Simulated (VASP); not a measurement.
# Ti3Se (P-6m2) in VASP: single point with PBE

Aim: the single point of Ti3Se with PBE.

All numbers are computed with VASP 6.6.1; they aren't measurements. Logs are shortened: lines on timing, memory, paths and dates and some standing lists are left out, and cuts for length are marked.

**1. The cell of the first run**

Symmetry: P-6m2, No. 187, hexagonal system. The conventional cell has a = 3.197 Å, b = 3.197 Å, c = 7.943 Å, α = 90.00°, β = 90.00°, γ = 120.00°. Within 3.4 Å of Ti (site symmetry 3m) lie 3 Se at 2.58 Å and 9 Ti at 2.85 to 3.20 Å. Within 3.8 Å of Ti (site symmetry -6m2) lie 12 Ti at 2.85 to 3.20 Å. Se (site symmetry -6m2) has 6 Ti at 2.58 Å and 6 Se at 3.20 Å within 3.4 Å.

**2. Single point, PBE, collinear spin**

INCAR reads:

```
SYSTEM = Ti3Se
ALGO = Normal
EDIFF = 1E-6
ENCUT = 500
GGA = PE
GGA_COMPAT = .False.
ISIF = 2
ISMEAR = 0
ISPIN = 2
LASPH = .True.
LCHARG = .False.
LMAXMIX = 4
LORBIT = 11
LREAL = .False.
LWAVE = .False.
MAGMOM = 1 1 1 0
NBANDS = 33
NELM = 200
PREC = Accurate
SIGMA = 0.1
```

KPOINTS reads:

```
k-points
0
Gamma
  6 6 2
  0 0 0
```

POSCAR reads:

```
Ti3Se
1.0
    3.1974455988      0.0000000000      0.0000000000
   -1.5987227994      2.7690691158      0.0000000000
    0.0000000000      0.0000000000      7.9427450000
Ti Se
3 1
Direct
    0.3333333300      0.6666666700      0.2270980000
    0.3333333300      0.6666666700      0.7729020000
    0.6666666700      0.3333333300      0.5000000000
    0.0000000000      0.0000000000      0.0000000000
```

Potentials or basis: VASP PAW PBE potentials, release 64 (Ti_sv, Se).

The run is started by

```
> cat potpaw_PBE.64/Ti_sv/POTCAR potpaw_PBE.64/Se/POTCAR > POTCAR
> mpirun -np 1 vasp_std > vasp.out
```

OUTCAR:

```text
SYSTEM = Ti3Se
   EDIFF = 1E-6
   ENCUT = 500
   GGA = PE
   ISIF = 2
   ISMEAR = 0
   ISPIN = 2
   LASPH = .True.
   LORBIT = 11
   LREAL = .False.
   NELM = 200
   PREC = Accurate

 ion  position               nearest neighbor table
   1  0.333  0.667  0.227-   4 2.58   4 2.58   4 2.58   3 2.85   3 2.85   3 2.85
   2  0.333  0.667  0.773-   4 2.58   4 2.58   4 2.58   3 2.85   3 2.85   3 2.85
   3  0.667  0.333  0.500-   1 2.85   2 2.85   1 2.85   2 2.85   1 2.85   2 2.85
   4  0.000  0.000  0.000-   1 2.58   2 2.58   1 2.58   2 2.58   1 2.58   2 2.58

  LATTYP: Found a hexagonal cell.
 ALAT       =     3.1974455988
 C/A-ratio  =     2.4840907389

  Lattice vectors:

 A1 = (   3.1974455988,   0.0000000000,   0.0000000000)
 A2 = (  -1.5987227994,   2.7690691158,   0.0000000000)
 A3 = (   0.0000000000,   0.0000000000,   7.9427450000)

Analysis of symmetry for initial positions (statically):
=====================================================================
 Subroutine PRICEL returns:
 Original cell was already a primitive cell.

 Routine SETGRP: Setting up the symmetry group for a
 hexagonal supercell.

 Subroutine GETGRP returns: Found 12 space group operations
 (whereof 12 operations were pure point group operations)
 out of a pool of 24 trial point group operations.

The static configuration has the point symmetry D_3h.

Analysis of symmetry for dynamics (positions and initial velocities):
=====================================================================
 Subroutine PRICEL returns:
 Original cell was already a primitive cell.

 Routine SETGRP: Setting up the symmetry group for a
 hexagonal supercell.

 Subroutine GETGRP returns: Found 12 space group operations
 (whereof 12 operations were pure point group operations)
 out of a pool of 24 trial point group operations.

The dynamic configuration has the point symmetry D_3h.

Analysis of structural, dynamic, and magnetic symmetry:
=====================================================================
 Subroutine PRICEL returns:
 Original cell was already a primitive cell.

 Routine SETGRP: Setting up the symmetry group for a
 hexagonal supercell.

 Subroutine GETGRP returns: Found 12 space group operations
 (whereof 12 operations were pure point group operations)
 out of a pool of 24 trial point group operations.

The overall configuration has the point symmetry D_3h.

 Subroutine INISYM returns: Found 12 space group operations
 (whereof 12 operations are pure point group operations),
 and found     1 'primitive' translations

----------------------------------------------------------------------------------------

                                     Primitive cell

  volume of cell :      70.3247

  direct lattice vectors                    reciprocal lattice vectors
     3.197445599  0.000000000  0.000000000     0.312749653  0.180566096  0.000000000
    -1.598722799  2.769069116  0.000000000     0.000000000  0.361132192  0.000000000
     0.000000000  0.000000000  7.942745000     0.000000000  0.000000000  0.125901058

  length of vectors
     3.197445599  3.197445599  7.942745000     0.361132192  0.361132192  0.125901058

  position of ions in fractional coordinates (direct lattice)
     0.333333330  0.666666670  0.227098000
     0.333333330  0.666666670  0.772902000
     0.666666670  0.333333330  0.500000000
     0.000000000  0.000000000  0.000000000

  ion indices of the primitive-cell ions
   primitive index   ion index
                 1           1
                 2           2
                 3           3
                 4           4

----------------------------------------------------------------------------------------

 KPOINTS: k-points

Automatic generation of k-mesh.
 Grid dimensions read from file:
 generate k-points for:    6    6    2

 Generating k-lattice:

  Cartesian coordinates                     Fractional coordinates (reciprocal lattice)
     0.052124942  0.030094349  0.000000000     0.166666667  0.000000000  0.000000000
     0.000000000  0.060188699  0.000000000     0.000000000  0.166666667  0.000000000
     0.000000000  0.000000000  0.062950529     0.000000000  0.000000000  0.500000000

  Length of vectors
     0.060188699  0.060188699  0.062950529

  Shift w.r.t. Gamma in fractional coordinates (k-lattice)
     0.000000000  0.000000000  0.000000000

 Subroutine IBZKPT returns following result:
 ===========================================

 Found     14 irreducible k-points:

 Following reciprocal coordinates:
            Coordinates               Weight
  0.000000  0.000000  0.000000      1.000000
  0.166667  0.000000  0.000000      6.000000
  0.333333  0.000000  0.000000      6.000000
  0.500000  0.000000  0.000000      3.000000
  0.166667  0.166667  0.000000      6.000000
  0.333333  0.166667  0.000000     12.000000
  0.333333  0.333333  0.000000      2.000000
  0.000000  0.000000  0.500000      1.000000
  0.166667  0.000000  0.500000      6.000000
  0.333333  0.000000  0.500000      6.000000
  0.500000  0.000000  0.500000      3.000000
  0.166667  0.166667  0.500000      6.000000
  0.333333  0.166667  0.500000     12.000000
  0.333333  0.333333  0.500000      2.000000
   k-points           NKPTS =     14   k-points in BZ     NKDIM =     14   number of bands    NBANDS=     33
   number of dos      NEDOS =    301   number of ions     NIONS =      4
   total plane-waves  NPLWV =  34560
   dimension x,y,z NGX =    24 NGY =   24 NGZ =   60
   dimension x,y,z NGXF=    48 NGYF=   48 NGZF=  120
   ions per type =               3   1
   NGX,Y,Z   is equivalent  to a cutoff of  12.48, 12.48, 12.56 a.u.
   NGXF,Y,Z  is equivalent  to a cutoff of  24.96, 24.96, 25.12 a.u.
 SYSTEM =  Ti3Se
   PREC   = accura    normal or accurate (medium, high low for compatibility)
   ISTART =      0    job   : 0-new  1-cont  2-samecut
   ICHARG =      2    charge: 1-file 2-atom 10-const
   ISPIN  =      2    spin polarized calculation?
   LNONCOLLINEAR =      F non collinear calculations
   LSORBIT =      F    spin-orbit coupling
   LASPH  =      T    aspherical Exc in radial PAW
   ENCUT  =  500.0 eV  36.75 Ry    6.06 a.u.   5.83  5.83 14.48*2*pi/ulx,y,z
   NELM   =    200;   NELMIN=  2; NELMDL= -5     # of ELM steps
   EDIFF  = 0.1E-05   stopping-criterion for ELM
   LREAL  =      F    real-space projection
   EDIFFG = 0.1E-04   stopping-criterion for IOM
   NSW    =      0    number of steps for IOM
   IBRION =     -1    ionic relax: 0-MD 1-quasi-New 2-CG
   NFREE  =      0    steps in history (QN), initial steepest desc. (CG)
   ISIF   =      2    stress and relaxation
   ISYM   =      2    0-nonsym 1-usesym 2-fastsym
   POTIM  = 0.5000    time-step for ionic-motion
   TEBEG  =    0.0;   TEEND  =   0.0 temperature during run
   PSTRESS=    0.0 pullay stress
   NELECT =      42.0000    total number of electrons
   NUPDOWN=      -1.0000    fix difference up-down
   EMIN   =  10.00;   EMAX   =-10.00  energy-range for DOS
   EFERMI =   0.00;   METHOD = LEGACY
   ISMEAR =     0;   SIGMA  =   0.10  broadening in eV -4-tet -1-fermi 0-gaus
   EFERMI_NEDOS =   21; number of points for ismear=-14 and -15
   IALGO  =     38    algorithm
   IMIX   =      4    mixing-type and parameters
     AMIX     =   0.40;   BMIX     =  1.00
     AMIX_MAG =   1.60;   BMIX_MAG =  1.00
  volume/ion in A,a.u.               =      17.58       118.64
  Fermi-wavevector in a.u.,A,eV,Ry     =   1.378654  2.605279 25.860428  1.900688
  Thomas-Fermi vector in A             =   2.503696
   LORBIT       =     11    0 simple, 1 ext, 2 COOP (PROOUT), +10 PAW based schemes
   GGA     = PE    functional components
   LHFCALC =     F    Hartree Fock is set to
   AEXX    =    0.0000 exact exchange contribution
   IVDW    =     0    specifies the selected vdW correction
   LEPSILON=     F    determine dielectric tensor
   LRPA    =     F    only Hartree local field effects (RPA)
 spin polarized calculation
 Gauss-broadening in eV      SIGMA  =   0.10
  energy-cutoff  :      500.00
  volume of cell :       70.32
 maximum number of plane-waves:      1811
 NGX is ok and might be reduce to    24

 number of electron      42.0000000 magnetization       0.0003186

 Free energy of the ion-electron system (eV)
  ---------------------------------------------------
  ext. energy  EPLUGINS =         0.00000000
  ---------------------------------------------------
  free energy    TOTEN  =       -28.86829565 eV

  energy without entropy =      -28.84933019  energy(sigma->0) =      -28.85881292

 E-fermi :   8.0345     XC(G=0): -11.3501

 val. band max:        8.0190056844   @ k =   0.1667   0.0000   0.0000
 cond. band min:       8.0377401012   @ k =   0.3333   0.3333   0.5000
 fundamental gap:      0.0187344168
 Fermi energy:         8.0345017045

 spin component 1

 k-point     1 :       0.0000    0.0000    0.0000
  band No.  band energies     occupation
      1     -48.9855      1.00000
      2     -48.9633      1.00000
      3     -48.8285      1.00000
      4     -25.4736      1.00000
      5     -25.3766      1.00000
      6     -25.0861      1.00000
[... 493 lines left out ...]
     32      12.7338      0.00000
     33      12.8170      0.00000
 Fermi energy:         8.0345017045

 spin component 2

 k-point     1 :       0.0000    0.0000    0.0000
  band No.  band energies     occupation
      1     -48.9855      1.00000
      2     -48.9633      1.00000
      3     -48.8283      1.00000
      4     -25.4736      1.00000
      5     -25.3766      1.00000
      6     -25.0860      1.00000
[... 493 lines left out ...]
     32      12.7338      0.00000
     33      12.8171      0.00000

------------------------ aborting loop because EDIFF is reached ----------------------------------------

  FORCE on cell =-STRESS in cart. coord.  units (eV):
  Direction    XX          YY          ZZ          XY          YZ          ZX
  --------------------------------------------------------------------------------------
  -------------------------------------------------------------------------------------
  Total        0.0883381      0.0883381      0.0203215     -0.0000000      0.0000000     -0.0000000
  in kB        2.0125708      2.0125708      0.4629769     -0.0000000      0.0000000     -0.0000000
  external PRESSURE =       1.4960395 kB  Pullay stress =       0.0000000 kB

 VOLUME and BASIS-vectors are now :
 -----------------------------------------------------------------------------
  energy-cutoff  :      500.00
  volume of cell :       70.32
      direct lattice vectors                 reciprocal lattice vectors
     3.197445599  0.000000000  0.000000000     0.312749653  0.180566096  0.000000000
    -1.598722799  2.769069116  0.000000000     0.000000000  0.361132192  0.000000000
     0.000000000  0.000000000  7.942745000     0.000000000  0.000000000  0.125901058

 POSITION                                       TOTAL-FORCE (eV/Angst)
 -----------------------------------------------------------------------------------
     -0.00000      1.84605      1.80378         0.000000     -0.000000      0.012540
     -0.00000      1.84605      6.13896         0.000000     -0.000000     -0.012540
      1.59872      0.92302      3.97137        -0.000000      0.000000      0.000000
      0.00000      0.00000      0.00000        -0.000000      0.000000      0.000000
 -----------------------------------------------------------------------------------
    total drift:                                0.000029     -0.000017      0.000000

  FREE ENERGIE OF THE ION-ELECTRON SYSTEM (eV)
  ---------------------------------------------------
  free  energy   TOTEN  =       -28.8682956516 eV

  energy  without entropy=      -28.8493301931  energy(sigma->0) =      -28.85881292

 total charge

# of ion       s       p       d       tot
------------------------------------------
    1        2.194   6.124   1.902  10.219
    2        2.194   6.124   1.902  10.219
    3        2.233   6.115   1.803  10.151
    4        1.442   2.476   0.080   3.998
--------------------------------------------------
tot          8.063  20.839   5.686  34.587

 magnetization (x)

# of ion       s       p       d       tot
------------------------------------------
    1       -0.000   0.000  -0.000  -0.000
    2       -0.000   0.000  -0.000  -0.000
    3        0.000   0.000   0.000   0.000
    4       -0.000  -0.000  -0.000  -0.000
--------------------------------------------------
tot          0.000   0.000   0.000   0.000
```

Wall time 93 s (1 thread of Intel Xeon 8481C, shared host); peak memory 0.22 GiB.

What came out:

| Item | Value |
| --- | --- |
| Free energy | -28.8683 eV |
| Pressure | 0.1 GPa |
| Largest force | 0.013 eV/Å |
| Band gap on the k mesh | zero (filled and empty bands overlap) |
| Net moment | 0.00 μB per cell |
| Valence electrons inside the program's atomic spheres | Ti 10.22, 10.15 (each value once); Se 4.00 |

Forces in eV/Å, atoms in the order of the input:
```
Ti   0.000  0.000  0.013
Ti   0.000  0.000 -0.013
Ti   0.000  0.000  0.000
Se   0.000  0.000  0.000
```

Stress tensor (GPa, compression positive):
```
0.20 0.00 0.00
0.00 0.20 0.00
0.00 0.00 0.05
```

Caveat: the k points lie up to 0.40 Å⁻¹ apart, too coarse for converged energies and pressures of a metal.
